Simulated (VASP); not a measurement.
# Y4N3 (P6mm) in VASP: relaxation of cell and atoms with PBE

Aim: the relaxation of cell and atoms of Y4N3 with PBE.

Program: VASP 6.6.1. These are calculated values, not measurements. Logs are shortened: lines on timing, memory, paths and dates and some standing lists are left out, and cuts for length are marked.

**1. The cell of the first run**

Symmetry: P6mm, No. 183, hexagonal system. The conventional cell has a = 5.255 Å, b = 5.255 Å, c = 5.922 Å, α = 90.00°, β = 90.00°, γ = 120.00°. Y (site symmetry 3m) has 5 Y at 2.73 to 3.19 Å and 3 N at 2.76 Å within 3.6 Å. Y (site symmetry 3m) has 3 N at 1.75 Å within 2.3 Å. N (site symmetry 2mm) has 2 Y at 1.75 Å within 2.3 Å.

The cell was generated, and may not be a known phase.

**2. Relaxation of cell and atoms, PBE**

INCAR

```
PREC     = Accurate       # precision mode
ENCUT    = 600            # plane-wave cutoff, eV
EDIFF    = 1E-7           # SCF threshold, eV
ISMEAR   = 0              # smearing method
SIGMA    = 0.2            # smearing width, eV
LREAL    = False          # projectors in reciprocal space
LASPH    = True           # aspherical terms in the spheres
NELM     = 80             # most SCF steps
ALGO     = Normal         # electronic algorithm
ISIF     = 3              # what is computed and relaxed
LWAVE    = False          # write WAVECAR
LCHARG   = False          # write CHGCAR
GGA      = PE             # functional
IBRION   = 2              # ionic algorithm
NSW      = 36             # ionic steps
EDIFFG   = -0.08          # ionic threshold
```

KPOINTS

```
Automatic mesh
0
Gamma
  4 4 3
```

POSCAR

```
Y4N3
1.0
    5.2547277100      0.0000000000      0.0000000000
   -2.6273638600      4.5507276900      0.0000000000
    0.0000000000      0.0000000000      5.9221953000
Y N
4 3
Direct
    0.3333333300      0.6666666700      0.1707577300
    0.6666666700      0.3333333300      0.1707577300
    0.3333333300      0.6666666700      0.7094139000
    0.6666666700      0.3333333300      0.7094139000
    0.5000000000      0.0000000000      0.5608198000
    0.0000000000      0.5000000000      0.5608198000
    0.5000000000      0.5000000000      0.5608198000
```

Potentials or basis: VASP PAW PBE potentials, release 64 (Y_sv, N).

Launch:

```
$ cat potpaw_PBE.64/Y_sv/POTCAR potpaw_PBE.64/N/POTCAR > POTCAR
$ mpirun -np 1 vasp_std > vasp.out
```

OUTCAR:

```text
PREC = Accurate
   ENCUT = 600
   EDIFF = 1E-7
   ISMEAR = 0
   LREAL = False
   LASPH = True
   NELM = 80
   ISIF = 3
   GGA = PE
   IBRION = 2
   NSW = 36
   EDIFFG = -0.08

 ion  position               nearest neighbor table
   1  0.333  0.667  0.171-   3 2.73   6 2.76   5 2.76   7 2.76   2 3.03   2 3.03   2 3.03   3 3.19
                             4 4.08   4 4.08   4 4.08
   2  0.667  0.333  0.171-   4 2.73   6 2.76   5 2.76   7 2.76   1 3.03   1 3.03   1 3.03   4 3.19
                             3 4.08   3 4.08   3 4.08
   3  0.333  0.667  0.709-   6 1.75   5 1.75   7 1.75   1 2.73   4 3.03   4 3.03   4 3.03   1 3.19
                             2 4.08   2 4.08   2 4.08
   4  0.667  0.333  0.709-   6 1.75   5 1.75   7 1.75   2 2.73   3 3.03   3 3.03   3 3.03   2 3.19
                             1 4.08   1 4.08   1 4.08
   5  0.500  0.000  0.561-   3 1.75   4 1.75   1 2.76   2 2.76
   6  0.000  0.500  0.561-   3 1.75   4 1.75   1 2.76   2 2.76
   7  0.500  0.500  0.561-   3 1.75   4 1.75   1 2.76   2 2.76

  LATTYP: Found a hexagonal cell.
 ALAT       =     5.2547277100
 C/A-ratio  =     1.1270222982

  Lattice vectors:

 A1 = (   5.2547277100,   0.0000000000,   0.0000000000)
 A2 = (  -2.6273638600,   4.5507276900,   0.0000000000)
 A3 = (   0.0000000000,   0.0000000000,   5.9221953000)

Analysis of symmetry for initial positions (statically):
=====================================================================
 Subroutine PRICEL returns:
 Original cell was already a primitive cell.

 Routine SETGRP: Setting up the symmetry group for a
 hexagonal supercell.

 Subroutine GETGRP returns: Found 12 space group operations
 (whereof 12 operations were pure point group operations)
 out of a pool of 24 trial point group operations.

The static configuration has the point symmetry C_6v.

Analysis of symmetry for dynamics (positions and initial velocities):
=====================================================================
 Subroutine PRICEL returns:
 Original cell was already a primitive cell.

 Routine SETGRP: Setting up the symmetry group for a
 hexagonal supercell.

 Subroutine GETGRP returns: Found 12 space group operations
 (whereof 12 operations were pure point group operations)
 out of a pool of 24 trial point group operations.

The dynamic configuration has the point symmetry C_6v.

 Subroutine INISYM returns: Found 12 space group operations
 (whereof 12 operations are pure point group operations),
[... 73 lines left out ...]
   total plane-waves  NPLWV =  84672
   dimension x,y,z NGX =    42 NGY =   42 NGZ =   48
   dimension x,y,z NGXF=    84 NGYF=   84 NGZF=   96
   ions per type =               4   3
   NGX,Y,Z   is equivalent  to a cutoff of  13.29, 13.29, 13.47 a.u.
   NGXF,Y,Z  is equivalent  to a cutoff of  26.58, 26.58, 26.95 a.u.
 SYSTEM =  unknown system
   PREC   = accura    normal or accurate (medium, high low for compatibility)
   ISTART =      0    job   : 0-new  1-cont  2-samecut
   ICHARG =      2    charge: 1-file 2-atom 10-const
   ISPIN  =      1    spin polarized calculation?
   LNONCOLLINEAR =      F non collinear calculations
   LSORBIT =      F    spin-orbit coupling
   LASPH  =      T    aspherical Exc in radial PAW
   ENCUT  =  600.0 eV  44.10 Ry    6.64 a.u.  10.49 10.49 11.83*2*pi/ulx,y,z
   NELM   =     80;   NELMIN=  2; NELMDL= -5     # of ELM steps
   EDIFF  = 0.1E-06   stopping-criterion for ELM
   LREAL  =      F    real-space projection
   EDIFFG = -.8E-01   stopping-criterion for IOM
   NSW    =     36    number of steps for IOM
   IBRION =      2    ionic relax: 0-MD 1-quasi-New 2-CG
   NFREE  =      1    steps in history (QN), initial steepest desc. (CG)
   ISIF   =      3    stress and relaxation
   ISYM   =      2    0-nonsym 1-usesym 2-fastsym
   POTIM  = 0.5000    time-step for ionic-motion
   TEBEG  =    0.0;   TEEND  =   0.0 temperature during run
   PSTRESS=    0.0 pullay stress
   NELECT =      59.0000    total number of electrons
   NUPDOWN=      -1.0000    fix difference up-down
   EMIN   =  10.00;   EMAX   =-10.00  energy-range for DOS
   EFERMI =   0.00;   METHOD = LEGACY
   ISMEAR =     0;   SIGMA  =   0.20  broadening in eV -4-tet -1-fermi 0-gaus
   EFERMI_NEDOS =   21; number of points for ismear=-14 and -15
   IALGO  =     38    algorithm
   IMIX   =      4    mixing-type and parameters
     AMIX     =   0.40;   BMIX     =  1.00
     AMIX_MAG =   1.60;   BMIX_MAG =  1.00
  volume/ion in A,a.u.               =      20.23       136.53
  Fermi-wavevector in a.u.,A,eV,Ry     =   1.222703  2.310573 20.340739  1.495002
  Thomas-Fermi vector in A             =   2.357840
   LORBIT       =      0    0 simple, 1 ext, 2 COOP (PROOUT), +10 PAW based schemes
   GGA     = PE    functional components
   LHFCALC =     F    Hartree Fock is set to
   AEXX    =    0.0000 exact exchange contribution
   IVDW    =     0    specifies the selected vdW correction
   LEPSILON=     F    determine dielectric tensor
   LRPA    =     F    only Hartree local field effects (RPA)
 conjugate gradient relaxation of ions
 non-spin polarized calculation
 Gauss-broadening in eV      SIGMA  =   0.20
  energy-cutoff  :      600.00
  volume of cell :      141.62
 maximum number of plane-waves:      4751
 NGX is ok and might be reduce to    42

--------------------------------------- Ionic step        1  -------------------------------------------

 number of electron      59.0000002 magnetization

 Free energy of the ion-electron system (eV)
  ---------------------------------------------------
  ext. energy  EPLUGINS =         0.00000000
  ---------------------------------------------------
  free energy    TOTEN  =       -36.72205390 eV

  energy without entropy =      -36.62841756  energy(sigma->0) =      -36.67523573

 E-fermi :   2.6406     XC(G=0):  -9.4258

 val. band max:        2.5870232778   @ k =   0.5000   0.0000   0.0000
 cond. band min:       2.7050141825   @ k =   0.0000   0.0000   0.0000
 fundamental gap:      0.1179909048
 Fermi energy:         2.6406224911
[... 729 lines left out ...]
  FREE ENERGIE OF THE ION-ELECTRON SYSTEM (eV)
  ---------------------------------------------------
  free  energy   TOTEN  =       -41.7187826290 eV

  energy  without entropy=      -41.4988175482  energy(sigma->0) =      -41.60880009

[... ionic steps 4 to 12 ...]

--------------------------------------- Ionic step       13  -------------------------------------------

 number of electron      59.0000008 magnetization

------------------------ aborting loop because EDIFF is reached ----------------------------------------
[... 77 lines left out ...]
--------------------------------------- Ionic step       15  -------------------------------------------

 number of electron      59.0000010 magnetization

 Free energy of the ion-electron system (eV)
  ---------------------------------------------------
  ext. energy  EPLUGINS =         0.00000000
  ---------------------------------------------------
  free energy    TOTEN  =       -55.11903787 eV

  energy without entropy =      -55.03312411  energy(sigma->0) =      -55.07608099

 E-fermi :   1.2646     XC(G=0):  -7.7373

 val. band max:        1.2628419348   @ k =   0.2500   0.2500   0.0000
 cond. band min:       1.3183274060   @ k =   0.0000   0.0000   0.0000
 fundamental gap:      0.0554854712
 Fermi energy:         1.2646202246
[... 336 lines left out ...]
  FREE ENERGIE OF THE ION-ELECTRON SYSTEM (eV)
  ---------------------------------------------------
  free  energy   TOTEN  =       -55.1190378701 eV

  energy  without entropy=      -55.0331241082  energy(sigma->0) =      -55.07608099

 reached required accuracy - stopping structural energy minimisation
```

Wall time 36 min (1 thread of Intel Xeon 8259CL, shared host); peak memory 0.29 GiB.

What came out:

```
Free energy                           : -55.1190 eV
Relaxed volume                        : 30.57 Å³/atom
Relaxed cell                          : a = 6.078 Å, b = 6.078 Å, c = 6.690 Å, α = 90.00°, β = 90.00°, γ = 120.00°
Space group after relaxing (to 0.1 Å) : P6/mmm (No. 191)
Energy gained by relaxing             : 2628.1 meV/atom
Ionic steps                           : 15
Pressure after relaxing               : 0.2 GPa
Largest force after relaxing          : 0.021 eV/Å
Band gap on the k mesh                : zero (an odd number of electrons rules out a gap without spin polarisation)
```

Forces in eV/Å, atoms in the order of the input:
```
Y    0.000  0.000  0.021
Y    0.000  0.000  0.021
Y    0.000  0.000 -0.012
Y    0.000  0.000 -0.012
N    0.000  0.000 -0.006
N    0.000  0.000 -0.006
N    0.000  0.000 -0.006
```

Stress tensor (GPa, compression positive):
```
0.16 0.00 0.00
0.00 0.16 0.00
0.00 0.00 0.38
```

The path:
```
step  energy change (eV)  largest force (eV/Å)  pressure (GPa)  volume (Å³)
   1              0.0000               14.1861           46.49       141.62
   2             -1.4674                6.6289          -10.76       297.68
   3             -4.9967                6.6532          -11.11       259.30
   4             -7.7827                6.6786          -10.59       231.57
   5            -11.3527                6.5387           -1.85       183.04
   6            -16.1866                3.9054           -0.90       190.28
   7            -16.6937                1.2664            2.14       192.89
   8            -17.9012                1.0010            2.49       204.96
   9            -17.9617                1.7653            2.58       208.36
  10            -18.0242                2.0187           -4.57       225.90
  11            -18.2871                1.1287           -1.59       217.67
  12            -18.3926                0.1931            0.27       213.37
  13            -18.3948                0.1986            0.02       213.88
  14            -18.3965                0.0634            0.34       214.08
  15            -18.3970                0.0210            0.23       214.01
```

Final structure:
```cif
data_structure
_symmetry_space_group_name_H-M 'P 1'
_symmetry_Int_Tables_number 1
_cell_length_a 6.0777
_cell_length_b 6.0777
_cell_length_c 6.6902
_cell_angle_alpha 90.000
_cell_angle_beta 90.000
_cell_angle_gamma 120.000
_cell_volume 214.01
loop_
_atom_site_label
_atom_site_type_symbol
_atom_site_fract_x
_atom_site_fract_y
_atom_site_fract_z
_atom_site_occupancy
Y1 Y 0.33333 0.66667 0.27993 1
Y2 Y 0.66667 0.33333 0.27993 1
Y3 Y 0.33333 0.66667 0.70367 1
Y4 Y 0.66667 0.33333 0.70367 1
N1 N 0.50000 0.00000 0.49187 1
N2 N 0.00000 0.50000 0.49187 1
N3 N 0.50000 0.50000 0.49187 1
```

Levels at points of the mesh, in eV from the Fermi level:
```csv
k point,band 25,band 26,band 27,band 28,band 29,band 30,band 31,band 32,band 33,band 34
"(0.00, 0.00, 0.00)",-2.57,-2.10,-2.10,-1.88,-0.04,0.05,0.34,0.34,2.20,2.39
"(0.50, 0.00, 0.00)",-2.74,-2.62,-2.22,-0.97,-0.46,-0.17,0.49,0.64,1.12,2.09
```

Caveat: the volume moved by over 15 % at a fixed basis, so the end points are rough; an odd number of electrons without spin polarisation forces a metal; a magnetic or distorted state may lie lower.

The gap in the log of VASP goes by the Fermi energy; the results here count the filled bands.